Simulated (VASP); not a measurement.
Set up this calculation in VASP 6.6.1, as the native input.

```yaml
Task: relaxation of cell and atoms
Functional: PBE
Potentials_or_basis: VASP PAW PBE potentials, release 64 (La, O)
Cutoff: 600 eV
k_mesh: 7 × 7 × 7
Occupations: gaussian, width 0.2 eV
Spin: no spin polarisation
Dipole_correction: no
Further_INCAR_settings: ALGO = Normal; EDIFF = 1e-07; IBRION = 2; EDIFFG = -0.08; NSW = 36; ISIF = 3
```

The structure of La2O lies in POSCAR:

```
La2O
1.0
    0.0000000000      2.5617342100      7.4041945400
    1.7689336300      0.0000000000      7.4041945400
    1.7689336300      2.5617342100      0.0000000000
La O
2 1
Direct
    0.3314147900      0.3314147900      0.6685852100
    0.6685852100      0.6685852100      0.3314147900
    0.0000000000      0.0000000000      0.0000000000
```

The cell was generated, and may not be a known phase.

The input as run:

INCAR

```
SYSTEM = La2O
  PREC = Accurate
  ENCUT = 600
  EDIFF = 1E-7
  ISMEAR = 0
  SIGMA = 0.2
  LREAL = .FALSE.
  LASPH = .TRUE.
  NELM = 100
  ALGO = Normal
  ISIF = 3
  LWAVE = .FALSE.
  LCHARG = .FALSE.
  GGA = PE
  IBRION = 2
  NSW = 36
  EDIFFG = -0.08
```

KPOINTS

```
regular mesh
0
G
  7 7 7
  0 0 0
```

Potentials or basis: VASP PAW PBE potentials, release 64 (La, O).

Run with:

```console
$ cat potpaw_PBE.64/La/POTCAR potpaw_PBE.64/O/POTCAR > POTCAR
$ mpirun -np 1 vasp_std > vasp.out
```

It gave:

The relaxed volume is 23.58 Å³/atom. The relaxed cell is a = 6.904 Å, b = 6.300 Å, c = 3.762 Å, α = 82.51°, β = 64.79°, γ = 32.70° and the space group after relaxing (to 0.1 Å) is Fmmm (No. 69). The energy gained by relaxing is 1630.3 meV/atom, the ionic steps are 12 and the pressure after relaxing is -0.2 GPa. The largest force after relaxing is 0.011 eV/Å. The band gap on the k mesh is zero (bands 14 and 15 overlap by 0.64 eV).

Caveat: a cell axis changed by over 15 % at a fixed basis, so the end point is rough; spin-orbit coupling is left out, which moves the levels of the heavy elements.

Run time: 39 min on 1 thread of Intel(R) Xeon(R) Platinum 8488C (Sapphire Rapids), with other jobs on the host, peak memory 0.46 GiB.
